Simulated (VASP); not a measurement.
Input of a VASP 6.6.1 run:

File POSCAR:

```
BiTe
1.0
    2.4227077728      1.3987509848      3.2343596556
   -2.4227077728      1.3987509848      3.2343596556
    0.0000000000     -2.7975019696      3.2343596556
Bi Te
1 1
Direct
    0.5000000000      0.5000000000      0.5000000000
    0.0000000000      0.0000000000      0.0000000000
```

File INCAR.step1:

```
PREC = Accurate
ENCUT = 520
ISMEAR = 0
SIGMA = 0.15
LREAL = F
LASPH = T
NELM = 100
NBANDS = 18
GGA = PE
ALGO = Normal
EDIFF = 1E-4
LWAVE = T
LCHARG = F
```

File INCAR.step2:

```
PREC = Accurate
ENCUT = 520
EDIFF = 1E-6
ISMEAR = 0
SIGMA = 0.15
LREAL = F
LASPH = T
NELM = 100
ALGO = Normal
ISIF = 2
LWAVE = F
LCHARG = F
METAGGA = R2SCAN
LMIXTAU = T
NBANDS = 18
ISTART = 1
```

Contents of KPOINTS:

```
Automatic mesh
0
Gamma
  12 12 12
```

Potentials or basis: VASP PAW PBE potentials, release 64 (Bi_d, Te).

The run is started by

```bash
$ cat potpaw_PBE.64/Bi_d/POTCAR potpaw_PBE.64/Te/POTCAR > POTCAR
$ cp INCAR.step1 INCAR
$ mpirun -np 1 vasp_std > vasp.out
$ cp INCAR.step2 INCAR
$ mpirun -np 1 vasp_std > vasp.out
```

**Question.** Estimate the band gap on the k mesh.

**Answer.** Zero (an odd number of electrons rules out a gap without spin polarisation).

**Question.** What does it give for the pressure?

**Answer.** 0.2 GPa.

Stress tensor (GPa, compression positive):
```
0.06 0.00 0.00
0.00 0.06 0.00
0.00 0.00 0.56
```

Caveat: the cell differs from its parent crystal (strain +0.000 along x and y, -0.025 along z); the PAW data sets were made with another functional, which shifts forces and pressure a little; spin-orbit coupling is left out, which moves the levels of the heavy elements; an odd number of electrons without spin polarisation forces a metal; a magnetic or distorted state may lie lower.

Timing: the r2SCAN single point behind this (2 atoms in its input) took 12 min on one MPI rank of virtual AMD Turin. The host was shared with other jobs, which can slow a run.
